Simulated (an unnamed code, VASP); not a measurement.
K3Rh: VASP beside the unnamed code

```
K Rh
1.0
     5.30012    0.00000    0.00000
     0.00000    5.30012    0.00000
     0.00000    0.00000    5.29454
K Rh
3 1
Direct
  0.00000 0.50000 0.50000
  0.50000 0.00000 0.50000
  0.50000 0.50000 0.00000
  0.00000 0.00000 0.00000
```

Alike in both runs: functional PBE; k mesh 10 × 10 × 10; occupations gaussian, width 0.1 eV; no spin polarisation.

The unnamed code relaxed the structure, and its values are those at the end. VASP's run is a single point on that final structure, the one shown.

|  | VASP | unnamed code |
| --- | --- | --- |
| version | VASP 6.6.1 | unnamed code |
| potentials or method | VASP PAW PBE potentials, release 64 (K_sv, Rh_pv) | scalar-relativistic, plane waves, PAW |
| plane-wave cutoff (eV) | 520 | 420 |
| valence electrons in the cell | 42 | 44 |

|  | VASP | unnamed code | unnamed code less VASP |
| --- | --- | --- | --- |
| gap on the k mesh at the Fermi level (eV) | none | none | - |
| pressure (GPa) | 0.0 | 0.0 | 0.00 |

A gap of «none» marks a metal or a gap that the smearing closes. VASP's potentials hold 42 valence electrons a cell and the unnamed code's 44, so a difference there can come from the potentials and not from the codes.

How long it took:

- unnamed code: 147 s of wall time on 1 thread of an Intel Xeon Platinum 8488C (Sapphire Rapids), started by `dft run input.yaml --threads 1 --pin off --max-ram 2560MiB --backend cpu --events-out ev --progress --plain --runs-dir out`.

Each run was timed once on a shared host, so it is rough. The unnamed code's time covers its whole relaxation, of 7 steps. The unnamed code was a development build.
